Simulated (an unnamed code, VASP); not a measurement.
Two plane-wave programs on InGaAs

The input INCAR:

```
SYSTEM = InGaAs
ALGO = Normal
DIPOL = 0.5 0.5 0.321
EDIFF = 1E-6
ENCUT = 400
GGA = PE
GGA_COMPAT = .False.
IDIPOL = 3
ISIF = 2
ISMEAR = 0
ISPIN = 2
IVDW = 12
LASPH = .True.
LCHARG = .True.
LDIPOL = .True.
LELF = .True.
LORBIT = 11
LREAL = .False.
LVACPOTAV = .True.
LVHAR = .True.
LWAVE = .False.
MAGMOM = 0 0 1
NBANDS = 26
NELM = 200
NELMDL = -8
PREC = Accurate
SIGMA = 0.05
```

Contents of KPOINTS:

```
k-points
0
Gamma
  6 6 1
  0 0 0
```

POSCAR

```
InGaAs
1.0
    4.3353547912      0.0000000000      0.0000000000
   -2.1676773956      3.7545273836      0.0000000000
    0.0000000000      0.0000000000     17.6695326066
In As Ga
1 1 1
Direct
    0.3333333333      0.6666666667      0.2642702957
    0.6666666667      0.3333333333      0.2263783706
    1.2222222222     -0.2222222222      0.4731043425
```

Input for the unnamed code:

```yaml
crystal:
  lattice:
    - [4.3353547912, 0.0, 0.0]
    - [-2.1676773956, 3.7545273836, 0.0]
    - [0.0, 0.0, 17.6695326066]
  atoms:
    - { symbol: In, position: [0.3333333333, 0.6666666667, 0.2642702957] }
    - { symbol: As, position: [0.6666666667, 0.3333333333, 0.2263783706] }
    - { symbol: Ga, position: [1.2222222222, -0.2222222222, 0.4731043425], spin: 1.0 }
basis:
  ecutwfc: 420
kpoints:
  mp_grid: { grid: [6, 6, 1] }
hamiltonian:
  xc: pbe
  pseudopotentials: { kind: paw, paw: { folder: soft_1 } }
  dispersion: d3bj
scf:
  occupations: { method: gaussian, width: 0.05 }
output:
  forces: true
  eigenvalues: true
  populations: true
  write_density: true
  write_potential: true
  elf: true
  volumetric_format: npy
magnetization:
  spin_polarized: true
efield:
  axis: 3
  dipole_correction: true
  ramp_width: 0.04
```

Alike in both runs: task single point; functional PBE; dispersion D3(BJ); k mesh 6 × 6 × 1; occupations gaussian, width 0.05 eV; collinear spin.

|  | VASP | unnamed code |
| --- | --- | --- |
| version | VASP 6.6.1 | unnamed code |
| potentials or method | VASP PAW PBE potentials, release 64 (In_d, As, Ga_d) | scalar-relativistic, plane waves, PAW |
| plane-wave cutoff (eV) | 400 | 420 |
| valence electrons in the cell | 31 | 41 |

```tsv
	VASP	unnamed code	unnamed code less VASP
gap on the k mesh at the Fermi level (eV)	none	none	-
rms of the force components (eV/Å)	0.144	0.144	-0.0003
net moment per atom (μB)	0.15	0.00	-0.145
size of the moment on the site where the two differ most (μB)	0.10	0.00	-0.100
work function, face that differs most (eV)	4.48	4.54	+0.062
```

The net moments are unlike, so the other rows may belong to different states. Site moments also hang on the region over which each program counts them. Atom by atom the forces differ by 0.003 eV/Å (rms over components). A gap of «none» marks a metal or a gap that the smearing closes. VASP's potentials hold 31 valence electrons a cell and the unnamed code's 41, so a difference there can come from the potentials and not from the codes. The unnamed code's warnings: seeded moment not kept, xc potential rough in thin density.

Cost of the runs:

- unnamed code: 52 s of wall time on 1 thread of an Arm Neoverse V2, started by `dft run input.yaml --threads 1 --pin off --max-ram 3072MiB --backend cpu --events-out ev --progress --plain --runs-dir out`.

Each run was timed once on a shared host, so it is rough. A run may also have computed things that aren't shown. The unnamed code was a development build. These times show the scale of the cost.
